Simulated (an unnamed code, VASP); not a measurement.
One calculation of Hf, two programs

INCAR

```
SYSTEM = Hf
PREC = Accurate
ENCUT = 400
EDIFF = 1E-6
ISMEAR = 0
SIGMA = 0.1
LREAL = .False.
LASPH = .True.
NELM = 120
ALGO = Normal
ISIF = 2
LWAVE = .False.
LCHARG = .False.
LDIPOL = .True.
IDIPOL = 3
DIPOL = 0.5 0.5 0.462
GGA = PE
IVDW = 12
NBANDS = 94
GGA_COMPAT = .False.
NELMDL = -8
```

KPOINTS

```
regular mesh
0
Gamma
  4 4 1
  0 0 0
```

The input POSCAR:

```
Hf
1.0
    6.3396999943      0.0000000000      0.0000000000
   -3.1698499972      5.4903412475      0.0000000000
    0.0000000000      0.0000000000     25.5295434703
Hf
16
Direct
    0.3333333333      0.1666666667      0.3133624387
    0.3333333333      0.6666666667      0.3133624387
    0.8333333333      0.1666666667      0.3133624387
    0.8333333333      0.6666666667      0.3133624387
    0.1666666667      0.3333333333      0.4116739430
    0.1666666667      0.8333333333      0.4116739430
    0.6666666667      0.3333333333      0.4116739430
    0.6666666667      0.8333333333      0.4116739430
    0.3312391273      0.1593032757      0.5146924712
    0.3351031317      0.6651298999      0.5108664121
    0.8276115386      0.1726371685      0.5114016208
    0.8409791383      0.6690168013      0.5146933224
    0.1533077731      0.3208569518      0.6068103114
    0.1830992817      0.8172341838      0.6150260717
    0.6499234537      0.3498334562      0.6142516649
    0.6792216223      0.8468360068      0.6068006805
```

Input for the unnamed code:

```yaml
crystal:
  lattice:
    - [6.3396999943, 0.0, 0.0]
    - [-3.1698499972, 5.4903412475, 0.0]
    - [0.0, 0.0, 25.5295434703]
  atoms:
    - { symbol: Hf, position: [0.3333333333, 0.1666666667, 0.3133624387] }
    - { symbol: Hf, position: [0.3333333333, 0.6666666667, 0.3133624387] }
    - { symbol: Hf, position: [0.8333333333, 0.1666666667, 0.3133624387] }
    - { symbol: Hf, position: [0.8333333333, 0.6666666667, 0.3133624387] }
    - { symbol: Hf, position: [0.1666666667, 0.3333333333, 0.411673943] }
    - { symbol: Hf, position: [0.1666666667, 0.8333333333, 0.411673943] }
    - { symbol: Hf, position: [0.6666666667, 0.3333333333, 0.411673943] }
    - { symbol: Hf, position: [0.6666666667, 0.8333333333, 0.411673943] }
    - { symbol: Hf, position: [0.3312391273, 0.1593032757, 0.5146924712] }
    - { symbol: Hf, position: [0.3351031317, 0.6651298999, 0.5108664121] }
    - { symbol: Hf, position: [0.8276115386, 0.1726371685, 0.5114016208] }
    - { symbol: Hf, position: [0.8409791383, 0.6690168013, 0.5146933224] }
    - { symbol: Hf, position: [0.1533077731, 0.3208569518, 0.6068103114] }
    - { symbol: Hf, position: [0.1830992817, 0.8172341838, 0.6150260717] }
    - { symbol: Hf, position: [0.6499234537, 0.3498334562, 0.6142516649] }
    - { symbol: Hf, position: [0.6792216223, 0.8468360068, 0.6068006805] }
basis:
  ecutwfc: 420
kpoints:
  mp_grid: { grid: [4, 4, 1] }
hamiltonian:
  xc: pbe
  dispersion: d3bj
scf:
  occupations: { method: gaussian, width: 0.1 }
output:
  forces: true
  eigenvalues: true
  write_density: true
  volumetric_format: npy
efield:
  axis: 3
  dipole_correction: true
  ramp_width: 0.04
```

Alike in both runs: task single point; functional PBE; dispersion D3(BJ); k mesh 4 × 4 × 1; occupations gaussian, width 0.1 eV; no spin polarisation.

|  | VASP | unnamed code |
| --- | --- | --- |
| version | VASP 6.6.1 | unnamed code |
| potentials or method | VASP PAW PBE potentials, release 64 (Hf_pv) | scalar-relativistic, plane waves, PAW |
| plane-wave cutoff (eV) | 400 | 420 |
| valence electrons in the cell | 160 | 416 |

|  | VASP | unnamed code | unnamed code less VASP |
| --- | --- | --- | --- |
| gap on the k mesh at the Fermi level (eV) | none | none | - |
| rms of the force components (eV/Å) | 0.371 | 0.359 | -0.0127 |

Atom by atom the forces differ by 0.017 eV/Å (rms over components). A gap of «none» marks a metal or a gap that the smearing closes. VASP's potentials hold 160 valence electrons a cell and the unnamed code's 416, so a difference there can come from the potentials and not from the codes.

Spin-orbit coupling is off throughout.

How long it took:

- unnamed code: 70 s of wall time on 4 threads of an Arm Neoverse V2, started by `dft run input.yaml --threads 4 --pin off --max-ram 12288MiB --backend cpu --events-out ev --progress --plain --runs-dir out`.

Each run was timed once on a host shared with other jobs, which can slow it. A run may also have computed things that aren't shown. The unnamed code was a development build. These times show the scale of the cost.
